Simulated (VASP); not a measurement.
# SiGe3Pt (P6mm) in VASP: single point with PBE

Aim: the single point of SiGe3Pt with PBE.

Program: VASP 6.6.1. These are calculated values, not measurements. Logs are shortened: lines on timing, memory, paths and dates and some standing lists are left out, and cuts for length are marked.

### Step 1. The cell of the first run

It takes space group P6mm (No. 183, hexagonal). The conventional cell has a = 4.500 Å, b = 4.500 Å, c = 7.699 Å, α = 90.00°, β = 90.00°, γ = 120.00°. Si (site symmetry 6mm) has 1 Pt at 2.22 Å and 1 Ge at 2.46 Å within 2.9 Å. Within 3.2 Å of Ge (site symmetry 6mm) lie 1 Si at 2.46 Å and 1 Pt at 3.03 Å. Within 3.4 Å of Ge (site symmetry 3m) lie 6 Ge at 2.60 to 3.37 Å and 3 Pt at 2.75 Å. Pt (site symmetry 6mm) has 1 Si at 2.22 Å and 6 Ge at 2.75 Å within 2.9 Å.

The cell was generated, and may not be a known phase.

### Step 2. Single point, PBE

INCAR

```
SYSTEM = SiGe3Pt
ALGO     = Normal         ! electronic algorithm
EDIFF    = 1E-6           ! SCF threshold, eV
ENCUT    = 500            ! plane-wave cutoff, eV
GGA      = PE             ! functional
GGA_COMPAT= .FALSE.      
ISIF     = 2              ! what is computed and relaxed
ISMEAR   = 0              ! smearing method
LASPH    = .TRUE.         ! aspherical terms in the spheres
LCHARG   = .FALSE.        ! write CHGCAR
LREAL    = .FALSE.        ! projectors in reciprocal space
LWAVE    = .FALSE.        ! write WAVECAR
NBANDS   = 36             ! bands
NELM     = 120            ! most SCF steps
PREC     = Accurate       ! precision mode
SIGMA    = 0.2            ! smearing width, eV
```

KPOINTS

```
k-points
0
G
  5 5 3
  0 0 0
```

POSCAR

```
SiGe3Pt
1.0
    4.5003137369      0.0000000000      0.0000000000
   -2.2501568684      3.8973860211      0.0000000000
    0.0000000000      0.0000000000      7.6991354487
Si Ge Pt
1 3 1
Direct
    0.0000000000      0.0000000000     -0.0783440552
    0.0000000000      0.0000000000      0.6026336924
    0.3333333333      0.6666666667      0.3247443075
    0.6666666667      0.3333333333      0.3247443075
    0.0000000000      0.0000000000      0.2095349578
```

Potentials or basis: VASP PAW PBE potentials, release 64 (Si, Ge_d, Pt).

On the command line:

```bash
$ cat potpaw_PBE.64/Si/POTCAR potpaw_PBE.64/Ge_d/POTCAR potpaw_PBE.64/Pt/POTCAR > POTCAR
$ mpirun -np 1 vasp_std > vasp.out
```

OUTCAR:

```text
SYSTEM = SiGe3Pt
   EDIFF = 1E-6
   ENCUT = 500
   GGA = PE
   ISIF = 2
   ISMEAR = 0
   LASPH = .TRUE.
   LREAL = .FALSE.
   NELM = 120
   PREC = Accurate

 ion  position               nearest neighbor table
   1  0.000  0.000  0.922-   5 2.22   2 2.46
   2  0.000  0.000  0.603-   1 2.46   5 3.03
   3  0.333  0.667  0.325-   4 2.60   4 2.60   4 2.60   5 2.75   5 2.75   5 2.75
   4  0.667  0.333  0.325-   3 2.60   3 2.60   3 2.60   5 2.75   5 2.75   5 2.75
   5  0.000  0.000  0.210-   1 2.22   3 2.75   4 2.75   3 2.75   4 2.75   4 2.75   3 2.75   2 3.03

  LATTYP: Found a hexagonal cell.
 ALAT       =     4.5003137369
 C/A-ratio  =     1.7107997128

  Lattice vectors:

 A1 = (   4.5003137369,   0.0000000000,   0.0000000000)
 A2 = (  -2.2501568684,   3.8973860211,   0.0000000000)
 A3 = (   0.0000000000,   0.0000000000,   7.6991354487)

Analysis of symmetry for initial positions (statically):
=====================================================================
 Subroutine PRICEL returns:
 Original cell was already a primitive cell.

 Routine SETGRP: Setting up the symmetry group for a
 hexagonal supercell.

 Subroutine GETGRP returns: Found 12 space group operations
 (whereof 12 operations were pure point group operations)
 out of a pool of 24 trial point group operations.

The static configuration has the point symmetry C_6v.

Analysis of symmetry for dynamics (positions and initial velocities):
=====================================================================
 Subroutine PRICEL returns:
 Original cell was already a primitive cell.

 Routine SETGRP: Setting up the symmetry group for a
 hexagonal supercell.

 Subroutine GETGRP returns: Found 12 space group operations
 (whereof 12 operations were pure point group operations)
 out of a pool of 24 trial point group operations.

The dynamic configuration has the point symmetry C_6v.

 Subroutine INISYM returns: Found 12 space group operations
 (whereof 12 operations are pure point group operations),
 and found     1 'primitive' translations

----------------------------------------------------------------------------------------

                                     Primitive cell

  volume of cell :     135.0387

  direct lattice vectors                    reciprocal lattice vectors
     4.500313737  0.000000000  0.000000000     0.222206730  0.128291115  0.000000000
    -2.250156868  3.897386021  0.000000000     0.000000000  0.256582231  0.000000000
     0.000000000  0.000000000  7.699135449     0.000000000  0.000000000  0.129884713

  length of vectors
     4.500313737  4.500313737  7.699135449     0.256582231  0.256582231  0.129884713

  position of ions in fractional coordinates (direct lattice)
     0.000000000  0.000000000  0.921655945
     0.000000000  0.000000000  0.602633692
     0.333333333  0.666666667  0.324744307
     0.666666667  0.333333333  0.324744307
     0.000000000  0.000000000  0.209534958

  ion indices of the primitive-cell ions
   primitive index   ion index
                 1           1
                 2           2
                 3           3
                 4           4
                 5           5

----------------------------------------------------------------------------------------

 KPOINTS: k-points

Automatic generation of k-mesh.
 Grid dimensions read from file:
 generate k-points for:    5    5    3

 Generating k-lattice:

  Cartesian coordinates                     Fractional coordinates (reciprocal lattice)
     0.044441346  0.025658223  0.000000000     0.200000000  0.000000000  0.000000000
     0.000000000  0.051316446  0.000000000     0.000000000  0.200000000  0.000000000
     0.000000000  0.000000000  0.043294904     0.000000000  0.000000000  0.333333333

  Length of vectors
     0.051316446  0.051316446  0.043294904

  Shift w.r.t. Gamma in fractional coordinates (k-lattice)
     0.000000000  0.000000000  0.000000000

 Subroutine IBZKPT returns following result:
 ===========================================

 Found     10 irreducible k-points:

 Following reciprocal coordinates:
            Coordinates               Weight
  0.000000  0.000000  0.000000      1.000000
  0.200000  0.000000  0.000000      6.000000
  0.400000  0.000000  0.000000      6.000000
  0.200000  0.200000  0.000000      6.000000
  0.400000  0.200000  0.000000      6.000000
  0.000000  0.000000  0.333333      2.000000
  0.200000  0.000000  0.333333     12.000000
  0.400000  0.000000  0.333333     12.000000
  0.200000  0.200000  0.333333     12.000000
  0.400000  0.200000  0.333333     12.000000
   k-points           NKPTS =     10   k-points in BZ     NKDIM =     10   number of bands    NBANDS=     36
   number of dos      NEDOS =    301   number of ions     NIONS =      5
   total plane-waves  NPLWV =  72576
   dimension x,y,z NGX =    36 NGY =   36 NGZ =   56
   dimension x,y,z NGXF=    72 NGYF=   72 NGZF=  112
   ions per type =               1   3   1
   NGX,Y,Z   is equivalent  to a cutoff of  13.30, 13.30, 12.09 a.u.
   NGXF,Y,Z  is equivalent  to a cutoff of  26.60, 26.60, 24.18 a.u.
 SYSTEM =  SiGe3Pt
   PREC   = accura    normal or accurate (medium, high low for compatibility)
   ISTART =      0    job   : 0-new  1-cont  2-samecut
   ICHARG =      2    charge: 1-file 2-atom 10-const
   ISPIN  =      1    spin polarized calculation?
   LNONCOLLINEAR =      F non collinear calculations
   LSORBIT =      F    spin-orbit coupling
   LASPH  =      T    aspherical Exc in radial PAW
   ENCUT  =  500.0 eV  36.75 Ry    6.06 a.u.   8.21  8.21 14.04*2*pi/ulx,y,z
   NELM   =    120;   NELMIN=  2; NELMDL= -5     # of ELM steps
   EDIFF  = 0.1E-05   stopping-criterion for ELM
   LREAL  =      F    real-space projection
   EDIFFG = 0.1E-04   stopping-criterion for IOM
   NSW    =      0    number of steps for IOM
   IBRION =     -1    ionic relax: 0-MD 1-quasi-New 2-CG
   NFREE  =      0    steps in history (QN), initial steepest desc. (CG)
   ISIF   =      2    stress and relaxation
   ISYM   =      2    0-nonsym 1-usesym 2-fastsym
   POTIM  = 0.5000    time-step for ionic-motion
   TEBEG  =    0.0;   TEEND  =   0.0 temperature during run
   PSTRESS=    0.0 pullay stress
   NELECT =      56.0000    total number of electrons
   NUPDOWN=      -1.0000    fix difference up-down
   EMIN   =  10.00;   EMAX   =-10.00  energy-range for DOS
   EFERMI =   0.00;   METHOD = LEGACY
   ISMEAR =     0;   SIGMA  =   0.20  broadening in eV -4-tet -1-fermi 0-gaus
   EFERMI_NEDOS =   21; number of points for ismear=-14 and -15
   IALGO  =     38    algorithm
   IMIX   =      4    mixing-type and parameters
     AMIX     =   0.40;   BMIX     =  1.00
     AMIX_MAG =   1.60;   BMIX_MAG =  1.00
  volume/ion in A,a.u.               =      27.01       182.26
  Fermi-wavevector in a.u.,A,eV,Ry     =   1.220819  2.307014 20.278126  1.490400
  Thomas-Fermi vector in A             =   2.356024
   LORBIT       =      0    0 simple, 1 ext, 2 COOP (PROOUT), +10 PAW based schemes
   GGA     = PE    functional components
   LHFCALC =     F    Hartree Fock is set to
   AEXX    =    0.0000 exact exchange contribution
   IVDW    =     0    specifies the selected vdW correction
   LEPSILON=     F    determine dielectric tensor
   LRPA    =     F    only Hartree local field effects (RPA)
 non-spin polarized calculation
 Gauss-broadening in eV      SIGMA  =   0.20
  energy-cutoff  :      500.00
  volume of cell :      135.04
 maximum number of plane-waves:      3455
 NGX is ok and might be reduce to    36

 number of electron      56.0000003 magnetization

 Free energy of the ion-electron system (eV)
  ---------------------------------------------------
  ext. energy  EPLUGINS =         0.00000000
  ---------------------------------------------------
  free energy    TOTEN  =       -22.03703644 eV

  energy without entropy =      -21.98891882  energy(sigma->0) =      -22.01297763

 E-fermi :   3.5933     XC(G=0):  -9.0660

 val. band max:        3.4676323929   @ k =   0.2000   0.0000   0.3333
 cond. band min:       3.7336750629   @ k =   0.4000   0.0000   0.3333
 fundamental gap:      0.2660426699
 Fermi energy:         3.5933191412

 k-point     1 :       0.0000    0.0000    0.0000
  band No.  band energies     occupation
      1     -21.3477      2.00000
      2     -21.3213      2.00000
      3     -21.3213      2.00000
      4     -21.3062      2.00000
      5     -21.3062      2.00000
      6     -21.2426      2.00000
[... 28 lines left out ...]
     35       6.8169      0.00000
     36       7.1926      0.00000

 k-point     2 :       0.2000    0.0000    0.0000
  band No.  band energies     occupation
      1     -21.3553      2.00000
      2     -21.3461      2.00000
      3     -21.3355      2.00000
      4     -21.3084      2.00000
      5     -21.3012      2.00000
      6     -21.2394      2.00000
[... 28 lines left out ...]
     35       7.1562      0.00000
     36       8.2245      0.00000

 k-point     3 :       0.4000    0.0000    0.0000
  band No.  band energies     occupation
      1     -21.3795      2.00000
      2     -21.3723      2.00000
      3     -21.3348      2.00000
      4     -21.3116      2.00000
      5     -21.2917      2.00000
      6     -21.2491      2.00000
[... 28 lines left out ...]
     35       8.2622      0.00000
     36       8.7674      0.00000

 k-point     4 :       0.2000    0.2000    0.0000
  band No.  band energies     occupation
      1     -21.3851      2.00000
      2     -21.3515      2.00000
      3     -21.3408      2.00000
      4     -21.3126      2.00000
      5     -21.2911      2.00000
      6     -21.2493      2.00000
[... 28 lines left out ...]
     35       8.0977      0.00000
     36       9.6242      0.00000

 k-point     5 :       0.4000    0.2000    0.0000
  band No.  band energies     occupation
      1     -21.4012      2.00000
      2     -21.3565      2.00000
      3     -21.3396      2.00000
      4     -21.3155      2.00000
      5     -21.2806      2.00000
      6     -21.2596      2.00000
[... 28 lines left out ...]
     35       8.2207      0.00000
     36       8.6933      0.00000

 k-point     6 :       0.0000    0.0000    0.3333
  band No.  band energies     occupation
      1     -21.3476      2.00000
      2     -21.3213      2.00000
      3     -21.3213      2.00000
      4     -21.3062      2.00000
      5     -21.3062      2.00000
      6     -21.2426      2.00000
[... 28 lines left out ...]
     35       7.6867      0.00000
     36       7.6870      0.00000

 k-point     7 :       0.2000    0.0000    0.3333
  band No.  band energies     occupation
      1     -21.3553      2.00000
      2     -21.3461      2.00000
      3     -21.3355      2.00000
      4     -21.3084      2.00000
      5     -21.3012      2.00000
      6     -21.2394      2.00000
[... 28 lines left out ...]
     35       7.7869      0.00000
     36       8.6715      0.00000

 k-point     8 :       0.4000    0.0000    0.3333
  band No.  band energies     occupation
      1     -21.3795      2.00000
      2     -21.3723      2.00000
      3     -21.3348      2.00000
      4     -21.3116      2.00000
      5     -21.2916      2.00000
      6     -21.2491      2.00000
[... 28 lines left out ...]
     35       8.8713      0.00000
     36       9.4891      0.00000

 k-point     9 :       0.2000    0.2000    0.3333
  band No.  band energies     occupation
      1     -21.3851      2.00000
      2     -21.3516      2.00000
      3     -21.3408      2.00000
      4     -21.3126      2.00000
      5     -21.2911      2.00000
      6     -21.2493      2.00000
[... 28 lines left out ...]
     35       9.2900      0.00000
     36       9.8262      0.00000

 k-point    10 :       0.4000    0.2000    0.3333
  band No.  band energies     occupation
      1     -21.4012      2.00000
      2     -21.3565      2.00000
      3     -21.3396      2.00000
      4     -21.3155      2.00000
      5     -21.2807      2.00000
      6     -21.2596      2.00000
[... 28 lines left out ...]
     35       8.4373      0.00000
     36       9.7162      0.00000

------------------------ aborting loop because EDIFF is reached ----------------------------------------

  FORCE on cell =-STRESS in cart. coord.  units (eV):
  Direction    XX          YY          ZZ          XY          YZ          ZX
  --------------------------------------------------------------------------------------
  -------------------------------------------------------------------------------------
  Total        0.0260907      0.0260907     -0.1094704      0.0000000      0.0000000     -0.0000000
  in kB        0.3095557      0.3095557     -1.2988204      0.0000000      0.0000000     -0.0000000
  external PRESSURE =      -0.2265697 kB  Pullay stress =       0.0000000 kB

 VOLUME and BASIS-vectors are now :
 -----------------------------------------------------------------------------
  energy-cutoff  :      500.00
  volume of cell :      135.04
      direct lattice vectors                 reciprocal lattice vectors
     4.500313737  0.000000000  0.000000000     0.222206730  0.128291115  0.000000000
    -2.250156868  3.897386021  0.000000000     0.000000000  0.256582231  0.000000000
     0.000000000  0.000000000  7.699135449     0.000000000  0.000000000  0.129884713

 POSITION                                       TOTAL-FORCE (eV/Angst)
 -----------------------------------------------------------------------------------
      0.00000      0.00000      7.09595         0.000000      0.000000     -0.018535
      0.00000      0.00000      4.63976         0.000000      0.000000      0.003656
     -0.00000      2.59826      2.50025         0.000000      0.000000      0.009198
      2.25016      1.29913      2.50025        -0.000000     -0.000000      0.009198
      0.00000      0.00000      1.61324         0.000000      0.000000     -0.003518
 -----------------------------------------------------------------------------------
    total drift:                               -0.000001     -0.000001     -0.002956

  FREE ENERGIE OF THE ION-ELECTRON SYSTEM (eV)
  ---------------------------------------------------
  free  energy   TOTEN  =       -22.0370364406 eV

  energy  without entropy=      -21.9889188216  energy(sigma->0) =      -22.01297763
```

Run time: 32 s. Hardware: 1 thread of Intel Xeon 8481C, shared host; peak memory 0.27 GiB.

Results:

| Item | Value |
| --- | --- |
| Free energy | -22.0370 eV |
| Pressure | 0.0 GPa |
| Largest force | 0.019 eV/Å |
| Band gap on the k mesh | zero (bands 28 and 29 overlap by 0.78 eV) |

Forces in eV/Å, atoms in the order of the input:
```
Si   0.000  0.000 -0.019
Ge   0.000  0.000  0.004
Ge   0.000  0.000  0.009
Ge   0.000  0.000  0.009
Pt   0.000  0.000 -0.004
```

Stress tensor (GPa, compression positive):
```
 0.03  0.00  0.00
 0.00  0.03  0.00
 0.00  0.00 -0.13
```

Caveat: spin-orbit coupling is left out, which moves the levels of the heavy elements.

The gap in the log of VASP goes by the Fermi energy; the results here count the filled bands.